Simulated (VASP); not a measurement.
# Cs (Fd-3m) in VASP: single point with PBE

Aim: the single point of Cs with PBE.

Program: VASP 6.6.1. These are calculated values, not measurements. Logs are shortened: lines on timing, memory, paths and dates and some standing lists are left out, and cuts for length are marked.

## (1) The cell of the first run

Symmetry: Fd-3m, No. 227, cubic system. Conventional cell: a = 11.467 Å, b = 11.467 Å, c = 11.467 Å, α = 90.00°, β = 90.00°, γ = 90.00°.

## (2) Single point, PBE

INCAR reads:

```
PREC = Accurate
ENCUT = 520
EDIFF = 1E-6
ISMEAR = -1
SIGMA = 0.05
LREAL = False
LASPH = True
NELM = 100
ALGO = Normal
ISIF = 2
LWAVE = False
LCHARG = False
GGA = PE
NBANDS = 16
```

KPOINTS reads:

```
Automatic mesh
0
Gamma
  11 11 11
```

POSCAR reads:

```
Cs
1.0
    0.0000000000      5.7337313891      5.7337313891
    5.7337313891      0.0000000000      5.7337313891
    5.7337313891      5.7337313891      0.0000000000
Cs
2
Direct
    0.0000000000      0.0000000000      0.0000000000
    0.2500000000      0.2500000000      0.2500000000
```

Potentials or basis: VASP PAW PBE potentials, release 64 (Cs_sv).

Command:

```sh
> cat potpaw_PBE.64/Cs_sv/POTCAR > POTCAR
> mpirun -np 1 vasp_std > vasp.out
```

OUTCAR:

```text
PREC = Accurate
   ENCUT = 520
   EDIFF = 1E-6
   ISMEAR = -1
   LREAL = False
   LASPH = True
   NELM = 100
   ISIF = 2
   GGA = PE

 ion  position               nearest neighbor table
   1  0.000  0.000  0.000-
   2  0.250  0.250  0.250-

  LATTYP: Found a face centered cubic cell.
 ALAT       =    11.4674627782

  Lattice vectors:

 A1 = (   0.0000000000,   5.7337313891,   5.7337313891)
 A2 = (   5.7337313891,   0.0000000000,   5.7337313891)
 A3 = (   5.7337313891,   5.7337313891,   0.0000000000)

Analysis of symmetry for initial positions (statically):
=====================================================================
 Subroutine PRICEL returns:
 Original cell was already a primitive cell.

 Routine SETGRP: Setting up the symmetry group for a
 face centered cubic supercell.

 Subroutine GETGRP returns: Found 48 space group operations
 (whereof 24 operations were pure point group operations)
 out of a pool of 48 trial point group operations.

The static configuration has the point symmetry T_d .
 The point group associated with its full space group is O_h .

Analysis of symmetry for dynamics (positions and initial velocities):
=====================================================================
 Subroutine PRICEL returns:
 Original cell was already a primitive cell.

 Routine SETGRP: Setting up the symmetry group for a
 face centered cubic supercell.

 Subroutine GETGRP returns: Found 48 space group operations
 (whereof 24 operations were pure point group operations)
 out of a pool of 48 trial point group operations.

The dynamic configuration has the point symmetry T_d .
 The point group associated with its full space group is O_h .

 Subroutine INISYM returns: Found 48 space group operations
 (whereof 24 operations are pure point group operations),
 and found     1 'primitive' translations

----------------------------------------------------------------------------------------

                                     Primitive cell

  volume of cell :     377.0006

  direct lattice vectors                    reciprocal lattice vectors
     0.000000000  5.733731389  5.733731389    -0.087203248  0.087203248  0.087203248
[... 70 lines left out ...]
   total plane-waves  NPLWV = 216000
   dimension x,y,z NGX =    60 NGY =   60 NGZ =   60
   dimension x,y,z NGXF=   120 NGYF=  120 NGZF=  120
   ions per type =               2
   NGX,Y,Z   is equivalent  to a cutoff of  12.30, 12.30, 12.30 a.u.
   NGXF,Y,Z  is equivalent  to a cutoff of  24.60, 24.60, 24.60 a.u.
 SYSTEM =  unknown system
   PREC   = accura    normal or accurate (medium, high low for compatibility)
   ISTART =      0    job   : 0-new  1-cont  2-samecut
   ICHARG =      2    charge: 1-file 2-atom 10-const
   ISPIN  =      1    spin polarized calculation?
   LNONCOLLINEAR =      F non collinear calculations
   LSORBIT =      F    spin-orbit coupling
   LASPH  =      T    aspherical Exc in radial PAW
   ENCUT  =  520.0 eV  38.22 Ry    6.18 a.u.  15.08 15.08 15.08*2*pi/ulx,y,z
   NELM   =    100;   NELMIN=  2; NELMDL= -5     # of ELM steps
   EDIFF  = 0.1E-05   stopping-criterion for ELM
   LREAL  =      F    real-space projection
   EDIFFG = 0.1E-04   stopping-criterion for IOM
   NSW    =      0    number of steps for IOM
   IBRION =     -1    ionic relax: 0-MD 1-quasi-New 2-CG
   NFREE  =      0    steps in history (QN), initial steepest desc. (CG)
   ISIF   =      2    stress and relaxation
   ISYM   =      2    0-nonsym 1-usesym 2-fastsym
   POTIM  = 0.5000    time-step for ionic-motion
   TEBEG  =    0.0;   TEEND  =   0.0 temperature during run
   PSTRESS=    0.0 pullay stress
   NELECT =      18.0000    total number of electrons
   NUPDOWN=      -1.0000    fix difference up-down
   EMIN   =  10.00;   EMAX   =-10.00  energy-range for DOS
   EFERMI =   0.00;   METHOD = LEGACY
   ISMEAR =    -1;   SIGMA  =   0.05  broadening in eV -4-tet -1-fermi 0-gaus
   EFERMI_NEDOS =   21; number of points for ismear=-14 and -15
   IALGO  =     38    algorithm
   IMIX   =      4    mixing-type and parameters
     AMIX     =   0.40;   BMIX     =  1.00
     AMIX_MAG =   1.60;   BMIX_MAG =  1.00
  volume/ion in A,a.u.               =     188.50      1272.06
  Fermi-wavevector in a.u.,A,eV,Ry     =   0.593907  1.122321  4.799119  0.352725
  Thomas-Fermi vector in A             =   1.643286
   LORBIT       =      0    0 simple, 1 ext, 2 COOP (PROOUT), +10 PAW based schemes
   GGA     = PE    functional components
[... 5 lines left out ...]
 non-spin polarized calculation
  energy-cutoff  :      520.00
  volume of cell :      377.00
 maximum number of plane-waves:     10186
   NGX = 31   NGY = 31   NGZ = 31

 number of electron      18.0000001 magnetization

 Free energy of the ion-electron system (eV)
  ---------------------------------------------------
  ext. energy  EPLUGINS =         0.00000000
  ---------------------------------------------------
  free energy    TOTEN  =        -1.20469302 eV

  energy without entropy =       -1.19246830  energy(sigma->0) =       -1.19858066

 E-fermi :  -0.4147     XC(G=0):  -4.1963

 val. band max:       -0.4227480889   @ k =  -0.3636   0.4545   0.0909
 cond. band min:      -0.4033636591   @ k =  -0.4545   0.4545   0.0000
 fundamental gap:      0.0193844298
 Fermi energy:        -0.4146999482

 k-point     1 :       0.0000    0.0000    0.0000
  band No.  band energies     occupation
      1     -24.7513      2.00000
      2     -24.7368      2.00000
      3     -11.5891      2.00000
      4     -11.5891      2.00000
      5     -11.5891      2.00000
      6     -11.4998      2.00000
[... 433 lines left out ...]
      3     -11.5998      2.00000
      4     -11.5943      2.00000
      5     -11.5818      2.00000
      6     -11.5080      2.00000
[... 8 lines left out ...]
     15       1.1648      0.00000
     16       1.3606      0.00000

 [... further k-points ...]
[... 5 lines left out ...]
  --------------------------------------------------------------------------------------
  -------------------------------------------------------------------------------------
  Total       -0.0059784     -0.0059784     -0.0059784      0.0000000      0.0000000      0.0000000
  in kB       -0.0254068     -0.0254068     -0.0254068      0.0000000      0.0000000      0.0000000
  external PRESSURE =      -0.0254068 kB  Pullay stress =       0.0000000 kB

 VOLUME and BASIS-vectors are now :
 -----------------------------------------------------------------------------
  energy-cutoff  :      520.00
  volume of cell :      377.00
      direct lattice vectors                 reciprocal lattice vectors
     0.000000000  5.733731389  5.733731389    -0.087203248  0.087203248  0.087203248
     5.733731389  0.000000000  5.733731389     0.087203248 -0.087203248  0.087203248
     5.733731389  5.733731389  0.000000000     0.087203248  0.087203248 -0.087203248

 POSITION                                       TOTAL-FORCE (eV/Angst)
 -----------------------------------------------------------------------------------
      0.00000      0.00000      0.00000         0.000000      0.000000      0.000000
      2.86687      2.86687      2.86687        -0.000000     -0.000000     -0.000000
 -----------------------------------------------------------------------------------
    total drift:                                0.000000     -0.000000     -0.000000

  FREE ENERGIE OF THE ION-ELECTRON SYSTEM (eV)
  ---------------------------------------------------
  free  energy   TOTEN  =        -1.2046930157 eV

  energy  without entropy=       -1.1924682951  energy(sigma->0) =       -1.19858066
```

OSZICAR:

```text
N       E                     dE             d eps       ncg     rms          rms(c)
DAV:   1     0.139361418085E+03    0.13936E+03   -0.51529E+03  1792   0.762E+02
DAV:   2     0.221993656819E+02   -0.11716E+03   -0.11259E+03  3016   0.137E+02
DAV:   3    -0.472255368661E+00   -0.22672E+02   -0.22566E+02  2216   0.629E+01
DAV:   4    -0.119635311808E+01   -0.72410E+00   -0.72395E+00  2544   0.133E+01
DAV:   5    -0.120227004667E+01   -0.59169E-02   -0.59168E-02  2392   0.126E+00    0.134E-01
DAV:   6    -0.120308777577E+01   -0.81773E-03   -0.26115E-03  2552   0.233E-01    0.892E-02
DAV:   7    -0.120440281910E+01   -0.13150E-02   -0.36327E-03  2336   0.230E-01    0.364E-02
DAV:   8    -0.120465820473E+01   -0.25539E-03   -0.38544E-04  2496   0.686E-02    0.113E-02
DAV:   9    -0.120468409800E+01   -0.25893E-04   -0.46215E-05  2344   0.262E-02    0.587E-03
DAV:  10    -0.120469084667E+01   -0.67487E-05   -0.16414E-05  1976   0.991E-03    0.211E-03
DAV:  11    -0.120469195455E+01   -0.11079E-05   -0.42524E-06  1992   0.806E-03    0.218E-03
DAV:  12    -0.120469300977E+01   -0.10552E-05   -0.38051E-07  1936   0.291E-03    0.334E-04
DAV:  13    -0.120469301573E+01   -0.59617E-08   -0.60463E-08  1552   0.120E-03
   1 F= -.12046930E+01 E0= -.11985807E+01  d E =-.122247E-01
```

stdout:

```text
POSCAR found type information on POSCAR Cs
 POSCAR found :  1 types and       2 ions
 scaLAPACK will be used
 LDA part: xc-table for (Slater+PW92), standard interpolation
 POSCAR, INCAR and KPOINTS ok, starting setup
 FFT: planning ... GRIDC
 FFT: planning ... GRID_SOFT
 FFT: planning ... GRID
 WAVECAR not read
 entering main loop
```

Run time: 9.3 min. Hardware: 1 thread of AMD EPYC 7R43 (Zen 3), shared host; peak memory 0.61 GiB.

What came out:

| Property | Result |
| --- | --- |
| Free energy | -1.2047 eV |
| Pressure | 0.0 GPa |
| Band gap on the k mesh | 0.02 eV, indirect (the least direct gap lies 1.1 meV higher) |

Levels at points of the mesh, in eV from the valence-band top:
```tsv
k point	band 6	band 7	band 8	band 9	band 10	band 11	band 12	band 13
(0.00, 0.00, 0.00)	-11.08	-11.08	-11.08	-1.28	1.35	1.35	1.35	1.35
```

Caveat: spin-orbit coupling is left out, which moves the levels of the heavy elements. A k mesh can miss the band edges.
